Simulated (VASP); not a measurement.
Crystal: GaH.

```
Ga H
1.0
     0.00000    2.22592    2.22592
     2.22592    0.00000    2.22592
     2.22592    2.22592    0.00000
Ga H
1 1
Direct
  0.25000 0.25000 0.25000
  0.00000 0.00000 0.00000
```

The cell was generated, and may not be a known phase.

| Quantity | Value |
| --- | --- |
| Program | VASP 6.6.1 |
| Task | relaxation of cell and atoms |
| Functional | PBE |
| Potentials or basis | VASP PAW PBE potentials, release 64 (Ga_d, H) |
| Cutoff | 500 eV |
| k mesh | 5 × 5 × 5 |
| Occupations | gaussian, width 0.15 eV |
| Spin | no spin polarisation |

At the start: pressure 8.2 GPa; volume 11.03 Å³/atom.

Task: Where does the relaxation end?

Result: Over 4 steps the energy falls by 37.6 meV/atom and the volume is 12.88 Å³/atom (+16.8 %); space group F-43m (No. 216, to 0.1 Å) before and after.

The path:
```tsv
step	energy change (eV)	largest force (eV/Å)	pressure (GPa)	volume (Å³)
1	0.0000	0.0000	8.16	22.06
2	-0.0614	0.0000	2.94	23.90
3	-0.0710	0.0000	-1.21	26.65
4	-0.0752	0.0000	-0.28	25.76
```

Final structure:
```xyz
2
Lattice="0.0000 2.3442 2.3442 2.3442 0.0000 2.3442 2.3442 2.3442 0.0000" Properties=species:S:1:pos:R:3 pbc="T T T"
Ga    1.1721    1.1721    1.1721
H     0.0000    0.0000    0.0000
```

Caveat: the k points lie up to 0.46 Å⁻¹ apart in the final cell, too coarse for converged energies and pressures of a metal; the volume moved by over 15 % at a fixed basis, so the end points are rough.

Timing: the PBE cell relaxation behind this (2 atoms in its input) took 21 s of wall time on one MPI rank of Intel Xeon 8259CL. Command: `mpirun -np 1 vasp_std > vasp.out`. The host was shared, so the time is rough.
